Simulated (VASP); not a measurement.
# BN (P6_3mc) in VASP: single point with LDA

Aim: the single point of BN with LDA.

Everything below comes from runs of VASP 6.6.1. Logs are shortened: lines on timing, memory, paths and dates and some standing lists are left out, and cuts for length are marked.

### Step 1. The cell of the first run

It takes space group P6_3mc (No. 186, hexagonal). Conventional cell: a = 2.527 Å, b = 2.527 Å, c = 8.309 Å, α = 90.00°, β = 90.00°, γ = 120.00°. B (site symmetry 3m) has 4 N at 1.55 Å within 2.1 Å. B (site symmetry 3m) has 4 N at 1.55 to 1.56 Å within 2.1 Å. Within 2.1 Å of N (site symmetry 3m) lie 4 B at 1.55 Å. Within 2.1 Å of N (site symmetry 3m) lie 4 B at 1.55 to 1.56 Å.

### Step 2. Single point, LDA

Contents of INCAR:

```
ALGO     = Normal         # electronic algorithm
EDIFF    = 1E-6           # SCF threshold, eV
ENCUT    = 1330           # plane-wave cutoff, eV
GGA_COMPAT= F            
ISIF     = 2              # what is computed and relaxed
ISMEAR   = -1             # smearing method
LASPH    = T              # aspherical terms in the spheres
LCHARG   = T              # write CHGCAR
LELF     = T              # ELF
LREAL    = F              # projectors in reciprocal space
LVHAR    = T            
LWAVE    = F              # write WAVECAR
NBANDS   = 26             # bands
NELM     = 120            # most SCF steps
PREC     = Accurate       # precision mode
SIGMA    = 0.02           # smearing width, eV
```

Contents of KPOINTS:

```
k-points
0
Gamma
  12 12 4
```

Contents of POSCAR:

```
BN
1.0
    2.5273396424      0.0000000000      0.0000000000
   -1.2636698212      2.1887403343      0.0000000000
    0.0000000000      0.0000000000      8.3087639479
B N
4 4
Direct
    0.0000000000      0.0000000000      0.0004221322
    0.3333333333      0.6666666667      0.2496999200
    0.0000000000      0.0000000000      0.5004221322
    0.6666666667      0.3333333333      0.7496999200
    0.0000000000      0.0000000000      0.1869624517
    0.3333333333      0.6666666667      0.4379154961
    0.0000000000      0.0000000000      0.6869624517
    0.6666666667      0.3333333333      0.9379154961
```

Potentials or basis: VASP PAW LDA potentials, release 64 (B_h, N_h).

On the command line:

```bash
$ cat potpaw_LDA.64/B_h/POTCAR potpaw_LDA.64/N_h/POTCAR > POTCAR
$ mpirun -np 1 vasp_std > vasp.out
```

OUTCAR:

```text
EDIFF = 1E-6
   ENCUT = 1330
   ISIF = 2
   ISMEAR = -1
   LASPH = T
   LREAL = F
   NELM = 120
   PREC = Accurate

 ion  position               nearest neighbor table
   1  0.000  0.000  0.000-
   2  0.333  0.667  0.250-
   3  0.000  0.000  0.500-
   4  0.667  0.333  0.750-
   5  0.000  0.000  0.187-
   6  0.333  0.667  0.438-
   7  0.000  0.000  0.687-
   8  0.667  0.333  0.938-

  LATTYP: Found a hexagonal cell.
 ALAT       =     2.5273396424
 C/A-ratio  =     3.2875533658

  Lattice vectors:

 A1 = (   2.5273396424,   0.0000000000,   0.0000000000)
 A2 = (  -1.2636698212,   2.1887403343,   0.0000000000)
 A3 = (   0.0000000000,   0.0000000000,   8.3087639479)

Analysis of symmetry for initial positions (statically):
=====================================================================
 Subroutine PRICEL returns:
 Original cell was already a primitive cell.

 Routine SETGRP: Setting up the symmetry group for a
 hexagonal supercell.

 Subroutine GETGRP returns: Found 12 space group operations
 (whereof  6 operations were pure point group operations)
 out of a pool of 24 trial point group operations.

The static configuration has the point symmetry C_3v.
 The point group associated with its full space group is C_6v.

Analysis of symmetry for dynamics (positions and initial velocities):
=====================================================================
 Subroutine PRICEL returns:
 Original cell was already a primitive cell.

 Routine SETGRP: Setting up the symmetry group for a
 hexagonal supercell.

 Subroutine GETGRP returns: Found 12 space group operations
 (whereof  6 operations were pure point group operations)
 out of a pool of 24 trial point group operations.

The dynamic configuration has the point symmetry C_3v.
 The point group associated with its full space group is C_6v.

 Subroutine INISYM returns: Found 12 space group operations
 (whereof  6 operations are pure point group operations),
 and found     1 'primitive' translations

----------------------------------------------------------------------------------------

                                     Primitive cell

  volume of cell :      45.9615

  direct lattice vectors                    reciprocal lattice vectors
     2.527339642  0.000000000  0.000000000     0.395672977  0.228441900  0.000000000
    -1.263669821  2.188740334  0.000000000     0.000000000  0.456883799  0.000000000
     0.000000000  0.000000000  8.308763948     0.000000000  0.000000000  0.120354845

  length of vectors
     2.527339642  2.527339642  8.308763948     0.456883799  0.456883799  0.120354845

  position of ions in fractional coordinates (direct lattice)
     0.000000000  0.000000000  0.000422132
     0.333333333  0.666666667  0.249699920
     0.000000000  0.000000000  0.500422132
     0.666666667  0.333333333  0.749699920
     0.000000000  0.000000000  0.186962452
     0.333333333  0.666666667  0.437915496
     0.000000000  0.000000000  0.686962452
     0.666666667  0.333333333  0.937915496

  ion indices of the primitive-cell ions
   primitive index   ion index
                 1           1
                 2           2
                 3           3
                 4           4
                 5           5
                 6           6
                 7           7
                 8           8

----------------------------------------------------------------------------------------

 KPOINTS: k-points

Automatic generation of k-mesh.
 Grid dimensions read from file:
 generate k-points for:   12   12    4

 Generating k-lattice:

  Cartesian coordinates                     Fractional coordinates (reciprocal lattice)
     0.032972748  0.019036825  0.000000000     0.083333333 -0.000000000  0.000000000
     0.000000000  0.038073650  0.000000000     0.000000000  0.083333333  0.000000000
     0.000000000  0.000000000  0.030088711     0.000000000  0.000000000  0.250000000

  Length of vectors
     0.038073650  0.038073650  0.030088711

  Shift w.r.t. Gamma in fractional coordinates (k-lattice)
     0.000000000  0.000000000  0.000000000

 Subroutine IBZKPT returns following result:
 ===========================================

 Found     57 irreducible k-points:

 Following reciprocal coordinates:
            Coordinates               Weight
  0.000000  0.000000  0.000000      1.000000
  0.083333  0.000000  0.000000      6.000000
  0.166667 -0.000000  0.000000      6.000000
  0.250000  0.000000  0.000000      6.000000
  0.333333  0.000000  0.000000      6.000000
  0.416667 -0.000000  0.000000      6.000000
[... 16 lines left out ...]
  0.250000  0.000000  0.250000     12.000000
  0.333333  0.000000  0.250000     12.000000
 [... further k-points ...]
   k-points           NKPTS =     57   k-points in BZ     NKDIM =     57   number of bands    NBANDS=     26
   number of dos      NEDOS =    301   number of ions     NIONS =      8
   total plane-waves  NPLWV =  90000
   dimension x,y,z NGX =    30 NGY =   30 NGZ =  100
   dimension x,y,z NGXF=    60 NGYF=   60 NGZF=  200
   ions per type =               4   4
   NGX,Y,Z   is equivalent  to a cutoff of  19.73, 19.73, 20.01 a.u.
   NGXF,Y,Z  is equivalent  to a cutoff of  39.47, 39.47, 40.02 a.u.
 SYSTEM =  unknown system
   PREC   = accura    normal or accurate (medium, high low for compatibility)
   ISTART =      0    job   : 0-new  1-cont  2-samecut
   ICHARG =      2    charge: 1-file 2-atom 10-const
   ISPIN  =      1    spin polarized calculation?
   LNONCOLLINEAR =      F non collinear calculations
   LSORBIT =      F    spin-orbit coupling
   LASPH  =      T    aspherical Exc in radial PAW
   ENCUT  = 1330.0 eV  97.75 Ry    9.89 a.u.   7.52  7.52 24.71*2*pi/ulx,y,z
   NELM   =    120;   NELMIN=  2; NELMDL= -5     # of ELM steps
   EDIFF  = 0.1E-05   stopping-criterion for ELM
   LREAL  =      F    real-space projection
   EDIFFG = 0.1E-04   stopping-criterion for IOM
   NSW    =      0    number of steps for IOM
   IBRION =     -1    ionic relax: 0-MD 1-quasi-New 2-CG
   NFREE  =      0    steps in history (QN), initial steepest desc. (CG)
   ISIF   =      2    stress and relaxation
   ISYM   =      2    0-nonsym 1-usesym 2-fastsym
   POTIM  = 0.5000    time-step for ionic-motion
   TEBEG  =    0.0;   TEEND  =   0.0 temperature during run
   PSTRESS=    0.0 pullay stress
   NELECT =      32.0000    total number of electrons
   NUPDOWN=      -1.0000    fix difference up-down
   EMIN   =  10.00;   EMAX   =-10.00  energy-range for DOS
   EFERMI =   0.00;   METHOD = LEGACY
   ISMEAR =    -1;   SIGMA  =   0.02  broadening in eV -4-tet -1-fermi 0-gaus
   EFERMI_NEDOS =   21; number of points for ismear=-14 and -15
   IALGO  =     38    algorithm
   IMIX   =      4    mixing-type and parameters
     AMIX     =   0.40;   BMIX     =  1.00
     AMIX_MAG =   1.60;   BMIX_MAG =  1.00
  volume/ion in A,a.u.               =       5.75        38.77
  Fermi-wavevector in a.u.,A,eV,Ry     =   1.450975  2.741946 28.644751  2.105330
  Thomas-Fermi vector in A             =   2.568526
   LORBIT       =      0    0 simple, 1 ext, 2 COOP (PROOUT), +10 PAW based schemes
   GGA     = CA    functional components
   LHFCALC =     F    Hartree Fock is set to
   AEXX    =    0.0000 exact exchange contribution
   IVDW    =     0    specifies the selected vdW correction
   LEPSILON=     F    determine dielectric tensor
   LRPA    =     F    only Hartree local field effects (RPA)
 non-spin polarized calculation
  energy-cutoff  :     1330.00
  volume of cell :       45.96
 maximum number of plane-waves:      5102
   NGX = 15   NGY = 15   NGZ = 49

 number of electron      32.0000001 magnetization

 Free energy of the ion-electron system (eV)
  ---------------------------------------------------
  ext. energy  EPLUGINS =         0.00000000
  ---------------------------------------------------
  free energy    TOTEN  =       -77.62646915 eV

  energy without entropy =      -77.62646915  energy(sigma->0) =      -77.62646915

 E-fermi :   9.8071     XC(G=0): -13.3986

 val. band max:        9.3187336581   @ k =   0.0000   0.0000   0.0000
 cond. band min:      14.7850965872   @ k =   0.5000   0.0000   0.0000
 fundamental gap:      5.4663629291
 Fermi energy:         9.8070621214

 k-point     1 :       0.0000    0.0000    0.0000
  band No.  band energies     occupation
      1     -11.1587      2.00000
      2      -9.6862      2.00000
      3      -9.6134      2.00000
      4      -6.7767      2.00000
      5      -1.7729      2.00000
      6       3.5998      2.00000
[... 18 lines left out ...]
     25      19.9066      0.00000
     26      19.9117      0.00000

 k-point     2 :       0.0833    0.0000    0.0000
  band No.  band energies     occupation
      1     -11.0041      2.00000
      2      -9.5389      2.00000
      3      -9.4660      2.00000
      4      -6.6581      2.00000
      5      -1.6202      2.00000
      6       3.6483      2.00000
[... 18 lines left out ...]
     25      20.2216      0.00000
     26      20.2414      0.00000

 k-point     3 :       0.1667   -0.0000    0.0000
  band No.  band energies     occupation
      1     -10.5447      2.00000
      2      -9.1036      2.00000
      3      -9.0303      2.00000
      4      -6.3183      2.00000
      5      -1.1673      2.00000
      6       3.6465      2.00000
[... 18 lines left out ...]
     25      21.1205      0.00000
     26      21.2196      0.00000

 k-point     4 :       0.2500    0.0000    0.0000
  band No.  band energies     occupation
      1      -9.7960      2.00000
      2      -8.4058      2.00000
      3      -8.3311      2.00000
      4      -5.8202      2.00000
      5      -0.4332      2.00000
      6       2.4909      2.00000
[... 18 lines left out ...]
     25      21.9886      0.00000
     26      22.0089      0.00000
[... 496 lines left out ...]
      1     -10.4497      2.00000
      2      -9.7017      2.00000
      3      -8.2917      2.00000
      4      -6.6675      2.00000
      5      -0.6677      2.00000
      6       2.0868      2.00000
[... 18 lines left out ...]
     25      21.3350      0.00000
     26      21.4454      0.00000

 k-point    23 :       0.2500    0.0000    0.2500
  band No.  band energies     occupation
      1      -9.7036      2.00000
      2      -8.9793      2.00000
      3      -7.6295      2.00000
      4      -6.1278      2.00000
      5      -0.0209      2.00000
      6       2.0213      2.00000
[... 18 lines left out ...]
     25      21.4634      0.00000
     26      22.5444      0.00000

 k-point    24 :       0.3333    0.0000    0.2500
  band No.  band energies     occupation
      1      -8.7084      2.00000
      2      -8.0330      2.00000
      3      -6.8118      2.00000
      4      -5.5647      2.00000
      5       0.3666      2.00000
      6       0.8289      2.00000
[... 18 lines left out ...]
     25      21.9313      0.00000
     26      22.7003      0.00000

 [... further k-points ...]
[... 5 lines left out ...]
  --------------------------------------------------------------------------------------
  -------------------------------------------------------------------------------------
  Total        0.1924034      0.1924034      0.1899235      0.0000000      0.0000000      0.0000000
  in kB        6.7070131      6.7070131      6.6205647      0.0000000      0.0000000      0.0000000
  external PRESSURE =       6.6781970 kB  Pullay stress =       0.0000000 kB

 VOLUME and BASIS-vectors are now :
 -----------------------------------------------------------------------------
  energy-cutoff  :     1330.00
  volume of cell :       45.96
      direct lattice vectors                 reciprocal lattice vectors
     2.527339642  0.000000000  0.000000000     0.395672977  0.228441900  0.000000000
    -1.263669821  2.188740334  0.000000000     0.000000000  0.456883799  0.000000000
     0.000000000  0.000000000  8.308763948     0.000000000  0.000000000  0.120354845

 POSITION                                       TOTAL-FORCE (eV/Angst)
 -----------------------------------------------------------------------------------
      0.00000      0.00000      0.00351         0.000000     -0.000000      0.000584
     -0.00000      1.45916      2.07470         0.000000     -0.000000      0.000800
      0.00000      0.00000      4.15789        -0.000000      0.000000      0.000584
      1.26367      0.72958      6.22908        -0.000000      0.000000      0.000800
      0.00000      0.00000      1.55343         0.000000      0.000000     -0.000364
     -0.00000      1.45916      3.63854        -0.000000     -0.000000     -0.001020
      0.00000      0.00000      5.70781        -0.000000      0.000000     -0.000364
      1.26367      0.72958      7.79292         0.000000      0.000000     -0.001020
 -----------------------------------------------------------------------------------
    total drift:                               -0.000000     -0.000000     -0.001276

  FREE ENERGIE OF THE ION-ELECTRON SYSTEM (eV)
  ---------------------------------------------------
  free  energy   TOTEN  =       -77.6264691476 eV

  energy  without entropy=      -77.6264691476  energy(sigma->0) =      -77.62646915
```

It took 9.4 min on 1 thread of AMD EPYC, shared host; peak memory 0.32 GiB.

What came out:

```
Free energy            : -77.6265 eV
Pressure               : 0.7 GPa
Band gap on the k mesh : 5.47 eV (least direct gap 7.56 eV)
```
